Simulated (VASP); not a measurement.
Wanted: the native input for a VASP 6.6.1 run.

| Property | Result |
| --- | --- |
| Task | relaxation of the atoms |
| Functional | PBE |
| Potentials or basis | VASP PAW PBE potentials, release 64 (Zn, H) |
| Cutoff | 520 eV |
| k mesh | 3 × 2 × 3 |
| Occupations | fermi-dirac, width 0.05 eV |
| Spin | no spin polarisation |
| Dipole correction | no |
| Further INCAR settings | ALGO = Normal; EDIFF = 1e-06; IBRION = 2; EDIFFG = -0.08; NSW = 45 |

The structure of Zn12H (a cell with a defect) lies in POSCAR:

```
Zn12H
1.0
    5.3200000000      0.0000000000      0.0000000000
   -3.9900000000      6.9108830000      0.0000000000
    0.0000000000      0.0000000000      4.9369600000
Zn H
12 1
Direct
    0.0000000000      0.0000000000      0.0000000000
    0.1666667000      0.2222222000      0.5000000000
    0.0000000000      0.3333333000      0.0000000000
    0.1666667000      0.5555556000      0.5000000000
    0.0000000000      0.6666667000      0.0000000000
    0.1666667000      0.8888889000      0.5000000000
    0.5000000000      0.0000000000      0.0000000000
    0.6666667000      0.2222222000      0.5000000000
    0.5000000000      0.3333333000      0.0000000000
    0.6666667000      0.5555556000      0.5000000000
    0.5000000000      0.6666667000      0.0000000000
    0.6666667000      0.8888889000      0.5000000000
    0.8416425000      0.7834832000      0.2530384000
```

These files were run (other wordings do the same):

INCAR

```
PREC = Accurate
ENCUT = 520
EDIFF = 1E-6
ISMEAR = -1
SIGMA = 0.05
LREAL = F
LASPH = T
NELM = 60
ALGO = Normal
ISIF = 2
LWAVE = F
LCHARG = F
GGA = PE
IBRION = 2
NSW = 45
EDIFFG = -0.08
LUSENCCL = F
```

KPOINTS

```
regular mesh
0
Gamma
  3 2 3
```

Potentials or basis: VASP PAW PBE potentials, release 64 (Zn, H).

Command:

```sh
$ cat potpaw_PBE.64/Zn/POTCAR potpaw_PBE.64/H/POTCAR > POTCAR
$ mpirun -np 1 vasp_std > vasp.out
```

It gave:

```json
{"Energy gained by relaxing": "14.2 meV/atom", "Ionic steps": "7", "Pressure after relaxing": "3.2 GPa", "Largest force after relaxing": "0.079 eV/Å", "Band gap on the k mesh": "zero (an odd number of electrons rules out a gap without spin polarisation)"}
```

Caveat: the k points lie up to 0.45 Å⁻¹ apart, too coarse for converged energies and pressures of a metal; the relaxation stopped at a loose force limit of 0.08 eV/Å, so its end isn't a converged minimum.

Wall time 9.5 min on 1 × NVIDIA H100 80GB with 1 thread of AMD EPYC 7R13 Processor (Zen 3) (shared host), peak memory 1.4 GiB.
